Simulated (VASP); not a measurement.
Mn3AlN4: single point with PBE

The system is Mn3AlN4.

```xyz
8
Lattice="-2.1529 2.1529 4.2901 2.1529 -2.1529 4.2901 2.1529 2.1529 -4.2901" Properties=species:S:1:pos:R:3 pbc="T T T"
Mn    2.1529    0.0000    2.1451
Mn    0.0000    2.1529    2.1451
Mn    0.0000    0.0000    4.2901
Al    0.0000    0.0000    0.0000
N     1.0572   -1.0572    5.3858
N    -1.0572    1.0572    5.3858
N     1.0957    1.0957   -1.0957
N     1.0572    1.0572    3.1944
```

```
Program             : VASP 6.6.1
Task                : single point
Functional          : PBE
Potentials or basis : VASP PAW PBE potentials, release 64 (Mn_pv, Al, N)
Cutoff              : 520 eV
k mesh              : 10 × 10 × 10
Occupations         : gaussian, width 0.1 eV
Spin                : no spin polarisation
```

```json
{"Pressure": "0.5 GPa", "Largest force": "0.055 eV/Å", "Band gap on the k mesh": "zero (bands 31 and 32 overlap by 0.06 eV)"}
```

Forces in eV/Å, atoms in the order of the input:
```
Mn   0.000  0.000  0.000
Mn   0.000  0.000  0.000
Mn   0.000  0.000  0.000
Al   0.000  0.000  0.000
N    0.032 -0.032 -0.032
N   -0.032  0.032 -0.032
N   -0.032 -0.032  0.032
N    0.032  0.032  0.032
```

Levels at points of the mesh, in eV from the Fermi level:
```tsv
k point	band 28	band 29	band 30	band 31	band 32	band 33	band 34	band 35
(0.00, 0.00, 0.00)	-1.40	-0.74	-0.40	-0.34	0.18	0.31	0.98	0.98
(0.50, 0.00, 0.00)	-0.60	-0.51	-0.35	-0.29	0.11	0.44	1.44	1.71
(0.50, 0.50, 0.00)	-0.49	-0.34	-0.32	-0.08	0.20	0.96	0.96	1.59
(0.50, 0.50, 0.50)	-1.14	-0.96	-0.36	-0.08	0.27	0.42	0.97	1.68
```

Wall time 7.3 min on 1 thread of Intel(R) Xeon(R) Platinum 8488C (Sapphire Rapids), on a shared host, peak memory 0.43 GiB.

Caveat: the run has no spin polarisation. Spin polarisation is off, so any magnetic state and its effect on volume and gap are missing.
